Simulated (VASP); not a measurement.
# Mo (Im-3m) in VASP: a series of runs, part 2 of 2

VASP 6.6.1.

## (3) Single point, LDA

INCAR reads:

```
SYSTEM = Mo
PREC     = Accurate       ! precision mode
ENCUT    = 500            ! plane-wave cutoff, eV
EDIFF    = 1E-6           ! SCF threshold, eV
ISMEAR   = -1             ! smearing method
SIGMA    = 0.1            ! smearing width, eV
LREAL    = .False.        ! projectors in reciprocal space
LASPH    = .True.         ! aspherical terms in the spheres
NELM     = 120            ! most SCF steps
ALGO     = Normal         ! electronic algorithm
ISIF     = 2              ! what is computed and relaxed
LWAVE    = .False.        ! write WAVECAR
LCHARG   = .False.        ! write CHGCAR
NBANDS   = 13             ! bands
GGA_COMPAT= .False.
```

KPOINTS reads:

```
Automatic mesh
0
Gamma
  12 12 12
  0 0 0
```

POSCAR reads:

```
Mo
1.0
   -1.5734150000      1.5734150000      1.5734150000
    1.5734150000     -1.5734150000      1.5734150000
    1.5734150000      1.5734150000     -1.5734150000
Mo
1
Direct
    0.0000000000      0.0000000000      0.0000000000
```

Potentials or basis: VASP PAW LDA potentials, release 64 (Mo_sv).

Command:

```bash
$ cat potpaw_LDA.64/Mo_sv/POTCAR > POTCAR
$ mpirun -np 1 vasp_std > vasp.out
```

OUTCAR:

```text
SYSTEM = Mo
   PREC = Accurate
   ENCUT = 500
   EDIFF = 1E-6
   ISMEAR = -1
   LREAL = .False.
   LASPH = .True.
   NELM = 120
   ISIF = 2

 ion  position               nearest neighbor table
   1  0.000  0.000  0.000-

  LATTYP: Found a body centered cubic cell.
 ALAT       =     3.1468300000

  Lattice vectors:

 A1 = (  -1.5734150000,   1.5734150000,   1.5734150000)
 A2 = (   1.5734150000,  -1.5734150000,   1.5734150000)
 A3 = (   1.5734150000,   1.5734150000,  -1.5734150000)

Analysis of symmetry for initial positions (statically):
=====================================================================
 Subroutine PRICEL returns:
 Original cell was already a primitive cell.

 Routine SETGRP: Setting up the symmetry group for a
 body centered cubic supercell.

 Subroutine GETGRP returns: Found 48 space group operations
 (whereof 48 operations were pure point group operations)
 out of a pool of 48 trial point group operations.

The static configuration has the point symmetry O_h .

Analysis of symmetry for dynamics (positions and initial velocities):
=====================================================================
 Subroutine PRICEL returns:
 Original cell was already a primitive cell.

 Routine SETGRP: Setting up the symmetry group for a
 body centered cubic supercell.

 Subroutine GETGRP returns: Found 48 space group operations
 (whereof 48 operations were pure point group operations)
 out of a pool of 48 trial point group operations.

The dynamic configuration has the point symmetry O_h .

 Subroutine INISYM returns: Found 48 space group operations
 (whereof 48 operations are pure point group operations),
 and found     1 'primitive' translations

----------------------------------------------------------------------------------------

                                     Primitive cell

  volume of cell :      15.5808

  direct lattice vectors                    reciprocal lattice vectors
    -1.573415000  1.573415000  1.573415000     0.000000000  0.317780115  0.317780115
     1.573415000 -1.573415000  1.573415000     0.317780115  0.000000000  0.317780115
     1.573415000  1.573415000 -1.573415000     0.317780115  0.317780115  0.000000000

  length of vectors
     2.725234721  2.725234721  2.725234721     0.449408949  0.449408949  0.449408949

  position of ions in fractional coordinates (direct lattice)
     0.000000000  0.000000000  0.000000000

  ion indices of the primitive-cell ions
   primitive index   ion index
                 1           1

----------------------------------------------------------------------------------------

 KPOINTS: Automatic mesh

Automatic generation of k-mesh.
 Grid dimensions read from file:
 generate k-points for:   12   12   12

 Generating k-lattice:

  Cartesian coordinates                     Fractional coordinates (reciprocal lattice)
     0.000000000  0.026481676  0.026481676     0.083333333  0.000000000  0.000000000
     0.026481676  0.000000000  0.026481676     0.000000000  0.083333333  0.000000000
     0.026481676  0.026481676  0.000000000     0.000000000  0.000000000  0.083333333

  Length of vectors
     0.037450746  0.037450746  0.037450746

  Shift w.r.t. Gamma in fractional coordinates (k-lattice)
     0.000000000  0.000000000  0.000000000

 Subroutine IBZKPT returns following result:
 ===========================================

 Found     72 irreducible k-points:

 Following reciprocal coordinates:
            Coordinates               Weight
  0.000000  0.000000  0.000000      1.000000
  0.083333  0.000000  0.000000     12.000000
  0.166667  0.000000  0.000000     12.000000
  0.250000  0.000000  0.000000     12.000000
  0.333333  0.000000  0.000000     12.000000
  0.416667  0.000000  0.000000     12.000000
[... 16 lines left out ...]
  0.333333  0.083333  0.083333     24.000000
  0.416667  0.083333  0.083333     12.000000
 [... further k-points ...]
   k-points           NKPTS =     72   k-points in BZ     NKDIM =     72   number of bands    NBANDS=     13
   number of dos      NEDOS =    301   number of ions     NIONS =      1
   total plane-waves  NPLWV =   8000
   dimension x,y,z NGX =    20 NGY =   20 NGZ =   20
   dimension x,y,z NGXF=    40 NGYF=   40 NGZF=   40
   ions per type =               1
   NGX,Y,Z   is equivalent  to a cutoff of  12.20, 12.20, 12.20 a.u.
   NGXF,Y,Z  is equivalent  to a cutoff of  24.40, 24.40, 24.40 a.u.
 SYSTEM =  Mo
   PREC   = accura    normal or accurate (medium, high low for compatibility)
   ISTART =      0    job   : 0-new  1-cont  2-samecut
   ICHARG =      2    charge: 1-file 2-atom 10-const
   ISPIN  =      1    spin polarized calculation?
   LNONCOLLINEAR =      F non collinear calculations
   LSORBIT =      F    spin-orbit coupling
   LASPH  =      T    aspherical Exc in radial PAW
   ENCUT  =  500.0 eV  36.75 Ry    6.06 a.u.   4.97  4.97  4.97*2*pi/ulx,y,z
   NELM   =    120;   NELMIN=  2; NELMDL= -5     # of ELM steps
   EDIFF  = 0.1E-05   stopping-criterion for ELM
   LREAL  =      F    real-space projection
   EDIFFG = 0.1E-04   stopping-criterion for IOM
   NSW    =      0    number of steps for IOM
   IBRION =     -1    ionic relax: 0-MD 1-quasi-New 2-CG
   NFREE  =      0    steps in history (QN), initial steepest desc. (CG)
   ISIF   =      2    stress and relaxation
   ISYM   =      2    0-nonsym 1-usesym 2-fastsym
   POTIM  = 0.5000    time-step for ionic-motion
   TEBEG  =    0.0;   TEEND  =   0.0 temperature during run
   PSTRESS=    0.0 pullay stress
   NELECT =      14.0000    total number of electrons
   NUPDOWN=      -1.0000    fix difference up-down
   EMIN   =  10.00;   EMAX   =-10.00  energy-range for DOS
   EFERMI =   0.00;   METHOD = LEGACY
   ISMEAR =    -1;   SIGMA  =   0.10  broadening in eV -4-tet -1-fermi 0-gaus
   EFERMI_NEDOS =   21; number of points for ismear=-14 and -15
   IALGO  =     38    algorithm
   IMIX   =      4    mixing-type and parameters
     AMIX     =   0.40;   BMIX     =  1.00
     AMIX_MAG =   1.60;   BMIX_MAG =  1.00
  volume/ion in A,a.u.               =      15.58       105.14
  Fermi-wavevector in a.u.,A,eV,Ry     =   1.579747  2.985289 33.954710  2.495601
  Thomas-Fermi vector in A             =   2.680079
   LORBIT       =      0    0 simple, 1 ext, 2 COOP (PROOUT), +10 PAW based schemes
   GGA     = CA    functional components
   LHFCALC =     F    Hartree Fock is set to
   AEXX    =    0.0000 exact exchange contribution
   IVDW    =     0    specifies the selected vdW correction
   LEPSILON=     F    determine dielectric tensor
   LRPA    =     F    only Hartree local field effects (RPA)
 non-spin polarized calculation
  energy-cutoff  :      500.00
  volume of cell :       15.58
 maximum number of plane-waves:       420
   NGX =  9   NGY =  9   NGZ =  9

 number of electron      14.0000001 magnetization

 Free energy of the ion-electron system (eV)
  ---------------------------------------------------
  ext. energy  EPLUGINS =         0.00000000
  ---------------------------------------------------
  free energy    TOTEN  =       -12.13935266 eV

  energy without entropy =      -12.12567424  energy(sigma->0) =      -12.13251345

 E-fermi :  12.4614     XC(G=0): -13.6217

 val. band max:       12.3850501496   @ k =  -0.1667   0.2500   0.0833
 cond. band min:      12.4863125400   @ k =   0.5000   0.5000   0.0833
 fundamental gap:      0.1012623905
 Fermi energy:        12.4614142287

 k-point     1 :       0.0000    0.0000    0.0000
  band No.  band energies     occupation
      1     -48.4176      2.00000
      2     -21.8505      2.00000
      3     -21.8505      2.00000
      4     -21.8505      2.00000
      5       5.2794      2.00000
      6      11.1381      2.00000
      7      11.1381      2.00000
      8      11.1381      2.00000
      9      14.1482      0.00000
     10      14.1482      0.00000
     11      27.3498      0.00000
     12      27.3498      0.00000
     13      27.3498      0.00000
[... 353 lines left out ...]
 k-point    24 :       0.4167    0.0833    0.0833
  band No.  band energies     occupation
      1     -48.1369      2.00000
      2     -23.1939      2.00000
      3     -22.3771      2.00000
      4     -21.9594      2.00000
      5       7.7461      2.00000
      6       9.0889      2.00000
      7      12.8896      0.02725
      8      14.3521      0.00000
      9      14.8418      0.00000
     10      18.9595      0.00000
     11      23.5900      0.00000
     12      25.0500      0.00000
     13      28.5503      0.00000

 [... further k-points ...]

------------------------ aborting loop because EDIFF is reached ----------------------------------------

  FORCE on cell =-STRESS in cart. coord.  units (eV):
  Direction    XX          YY          ZZ          XY          YZ          ZX
  --------------------------------------------------------------------------------------
  -------------------------------------------------------------------------------------
  Total       -0.7993165     -0.7993165     -0.7993165      0.0000000     -0.0000000      0.0000000
  in kB      -82.1938873    -82.1938873    -82.1938873      0.0000000     -0.0000000      0.0000000
  external PRESSURE =     -82.1938873 kB  Pullay stress =       0.0000000 kB

 VOLUME and BASIS-vectors are now :
 -----------------------------------------------------------------------------
  energy-cutoff  :      500.00
  volume of cell :       15.58
      direct lattice vectors                 reciprocal lattice vectors
    -1.573415000  1.573415000  1.573415000     0.000000000  0.317780115  0.317780115
     1.573415000 -1.573415000  1.573415000     0.317780115  0.000000000  0.317780115
     1.573415000  1.573415000 -1.573415000     0.317780115  0.317780115  0.000000000

 POSITION                                       TOTAL-FORCE (eV/Angst)
 -----------------------------------------------------------------------------------
      0.00000      0.00000      0.00000         0.000000     -0.000000     -0.000000
 -----------------------------------------------------------------------------------
    total drift:                                0.000000      0.000000      0.000000

  FREE ENERGIE OF THE ION-ELECTRON SYSTEM (eV)
  ---------------------------------------------------
  free  energy   TOTEN  =       -12.1393526551 eV

  energy  without entropy=      -12.1256742365  energy(sigma->0) =      -12.13251345
```

Run time: 8.7 s. Hardware: 1 thread of Intel Xeon 8481C, shared host; peak memory 0.13 GiB.

Results:

```
Free energy            : -12.1394 eV
Pressure               : -8.2 GPa
Band gap on the k mesh : zero (bands 7 and 8 overlap by 5.41 eV)
```

Caveat: the cell stands under tension.

The gap in the log of VASP goes by the Fermi energy; the results here count the filled bands.